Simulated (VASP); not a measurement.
Write the native input for VASP 6.6.1 that does the following.

- Task: single point
- Functional: PBE
- Potentials or basis: VASP PAW PBE potentials, release 64 (Tl_d, Br)
- Cutoff: 500 eV
- k mesh: 4 × 4 × 4
- Occupations: gaussian, width 0.01 eV
- Spin: no spin polarisation
- Dipole correction: no
- Further INCAR settings: ALGO = Normal; EDIFF = 1e-06; NBANDS = 17

The structure of TlBr lies in POSCAR:

```
TlBr
1.0
    3.9461933087      0.0000000000      0.0000000000
    0.0000000000      3.9461933087      0.0000000000
    0.0000000000      0.0000000000      3.9461933087
Tl Br
1 1
Direct
    0.0000000000      0.0000000000      0.0000000000
    0.5000000000      0.5000000000      0.5000000000
```

One way to write it, as run:

INCAR

```
SYSTEM = TlBr
ALGO = Normal
EDIFF = 1E-6
ENCUT = 500
GGA = PE
GGA_COMPAT = .FALSE.
ISIF = 2
ISMEAR = 0
LASPH = .TRUE.
LCHARG = .FALSE.
LREAL = .FALSE.
LWAVE = .FALSE.
NBANDS = 17
NELM = 120
PREC = Accurate
SIGMA = 0.01
```

KPOINTS

```
k-points
0
G
  4 4 4
  0 0 0
```

Potentials or basis: VASP PAW PBE potentials, release 64 (Tl_d, Br).

Run with:

```sh
$ cat potpaw_PBE.64/Tl_d/POTCAR potpaw_PBE.64/Br/POTCAR > POTCAR
$ mpirun -np 1 vasp_std > vasp.out
```

Results of the run:

* Pressure: 2.0 GPa
* Band gap on the k mesh: 1.78 eV

Caveat: spin-orbit coupling is left out, which moves the levels of the heavy elements.

Wall time 18 s on 1 thread of Intel Xeon 8259CL, on a shared host, peak memory 0.14 GiB.
